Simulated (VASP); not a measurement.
Here is a VASP 6.6.1 calculation.

The input INCAR:

```
PREC     = Accurate       # precision mode
ENCUT    = 600            # plane-wave cutoff, eV
EDIFF    = 1E-7           # SCF threshold, eV
ISMEAR   = 0              # smearing method
SIGMA    = 0.1            # smearing width, eV
LREAL    = F              # projectors in reciprocal space
LASPH    = T              # aspherical terms in the spheres
NELM     = 60             # most SCF steps
ALGO     = Fast           # electronic algorithm
ISIF     = 3              # what is computed and relaxed
LWAVE    = F              # write WAVECAR
LCHARG   = F              # write CHGCAR
GGA      = PE             # functional
IBRION   = 2              # ionic algorithm
NSW      = 90             # ionic steps
EDIFFG   = -0.04          # ionic threshold
```

File KPOINTS:

```
regular mesh
0
Gamma
  4 4 4
```

The input POSCAR:

```
Ta2Al3Sn
1.0
    3.8297958100      0.0000000000      0.0000000000
    0.0000000000      3.8297958100      0.0000000000
    0.0000000000      0.0000000000      6.3706202000
Ta Al Sn
2 3 1
Direct
    0.5000000000      0.0000000000      0.2671410100
    0.0000000000      0.5000000000      0.7328589900
    0.0000000000      0.0000000000      0.0000000000
    0.5000000000      0.0000000000      0.6756250300
    0.0000000000      0.5000000000      0.3243749700
    0.5000000000      0.5000000000      0.0000000000
```

Potentials or basis: VASP PAW PBE potentials, release 64 (Ta_pv, Al, Sn_d).

The run is started by

```bash
$ cat potpaw_PBE.64/Ta_pv/POTCAR potpaw_PBE.64/Al/POTCAR potpaw_PBE.64/Sn_d/POTCAR > POTCAR
$ mpirun -np 1 vasp_std > vasp.out
```

Task: Predict the space group after relaxing (to 0.1 Å).

Result: P-4m2 (No. 115).

Task: Predict the band gap on the k mesh.

Result: Zero (an odd number of electrons rules out a gap without spin polarisation).

The path:
```csv
step,energy change (eV),largest force (eV/Å),pressure (GPa),volume (Å³)
1,0.0000,6.6934,38.54,93.44
2,-0.1398,0.5947,-18.26,153.30
3,-3.3253,0.5028,-5.41,117.39
4,-3.3487,0.6964,-3.85,115.69
5,-3.3521,0.8074,-2.97,114.79
6,-3.6469,0.3259,-0.77,111.13
7,-3.6598,0.2013,0.00,110.27
8,-3.6598,0.1878,0.08,110.17
9,-3.6633,0.1090,-0.09,110.22
10,-3.6658,0.1321,-0.38,110.31
11,-3.6681,0.1306,0.19,109.69
12,-3.6682,0.1302,0.38,109.49
13,-3.6702,0.0854,0.24,109.55
14,-3.6716,0.0204,-0.01,109.66
```

Caveat: the k points lie up to 0.40 Å⁻¹ apart in the final cell, too coarse for converged energies and pressures of a metal; the volume moved by over 15 % at a fixed basis, so the end points are rough; spin-orbit coupling is left out, which moves the levels of the heavy elements.

Cost: the PBE cell relaxation behind this (6 atoms in its input) took 15 min (wall time) on one MPI rank of Intel Xeon Platinum 8259CL (Skylake/Cascade Lake). The host was shared, so the time is rough.
